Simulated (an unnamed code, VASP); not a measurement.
**One calculation of Au, two programs**

```
Au
1.0
     0.00000    2.10686    2.10686
     2.10686    0.00000    2.10686
     2.10686    2.10686    0.00000
Au
1
Cartesian
  0.0000 0.0000 0.0000
```

Change from the starting cell: strain +0.030 along x and y, +0.030 along z, atoms carried along.

Alike in both runs: task single point; functional r2SCAN; k mesh 20 × 20 × 20; occupations gaussian, width 0.15 eV; no spin polarisation.

```csv
,VASP,unnamed code
version,VASP 6.6.1,unnamed code
potentials or method,"VASP PAW PBE potentials, release 64 (Au)","scalar-relativistic, plane waves, PAW"
plane-wave cutoff (eV),520,500
valence electrons in the cell,11,19
```

```csv
,VASP,unnamed code,unnamed code less VASP
gap on the k mesh at the Fermi level (eV),none,none,-
pressure (GPa),-8.0,-8.2,-0.14
```

VASP's potentials were made for PBE, not for r2SCAN. A gap of «none» marks a metal or a gap that the smearing closes. With one functional, cell and mesh, what is left measures potentials, basis and numerics. VASP's potentials hold 11 valence electrons a cell and the unnamed code's 19, so a difference there can come from the potentials and not from the codes.

Neither program's run includes spin-orbit coupling.

Cost of the runs:

- unnamed code: 19 s of wall time on 1 thread of an Intel Xeon at 2.5 GHz (Skylake/Cascade Lake), started by `dft run input.yaml --threads 1 --pin off --max-ram 2560MiB --backend cpu --events-out ev --progress --plain --runs-dir out`.

Each run was timed once on a host shared with other jobs, which can slow it. A time includes anything else that the run computed. The unnamed code was a development build. These times show the scale of the cost.
